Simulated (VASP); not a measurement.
Write the native input for VASP 6.6.1 that does the following.

```yaml
Task: single point
Functional: PBE
Potentials_or_basis: VASP PAW PBE potentials, release 64 (P)
Cutoff: 520 eV
k_mesh: 6 × 4 × 4
Occupations: gaussian, width 0.1 eV
Spin: no spin polarisation
Dipole_correction: no
Further_INCAR_settings: ALGO = Normal; EDIFF = 1e-07; NBANDS = 30
```

The structure of P lies in POSCAR:

```
P
1.0
    4.9539406984      0.0000000000      0.0000000000
    0.0000000000      5.1707748046      0.0000000000
    0.0000000000      0.0000000000      5.0939038579
P
8
Direct
    0.7501076663      0.7778413956      0.0276558258
    0.2498923337      0.2778413956      0.4723441742
    0.2501076663      0.7221586044      0.9723441742
    0.7498923337      0.2221586044      0.5276558258
    1.2498806599      0.2782102193      1.0265298870
   -0.2498806599      0.7782102193      0.4734701130
    0.7498806599      0.2217897807     -0.0265298870
    0.2501193401      0.7217897807      0.5265298870
```

The cell was generated, and may not be a known phase.

The input as run:

INCAR

```
  PREC = Accurate
  ENCUT = 520
  EDIFF = 1E-7
  ISMEAR = 0
  SIGMA = 0.1
  LREAL = False
  LASPH = True
  NELM = 60
  ALGO = Normal
  ISIF = 2
  LWAVE = False
  LCHARG = False
  GGA = PE
  NBANDS = 30
```

KPOINTS

```
regular mesh
0
Gamma
  6 4 4
```

Potentials or basis: VASP PAW PBE potentials, release 64 (P).

Command:

```sh
$ cat potpaw_PBE.64/P/POTCAR > POTCAR
$ mpirun -np 1 vasp_std > vasp.out
```

It gave:

```json
{
  "Pressure": "-0.2 GPa",
  "Largest force": "0.050 eV/Å",
  "Band gap on the k mesh": "zero (bands 20 and 21 overlap by 0.70 eV)"
}
```

Wall time 3.4 min on 1 thread of Oxide Virtual Turin-like Processor, on a shared host, peak memory 0.24 GiB.
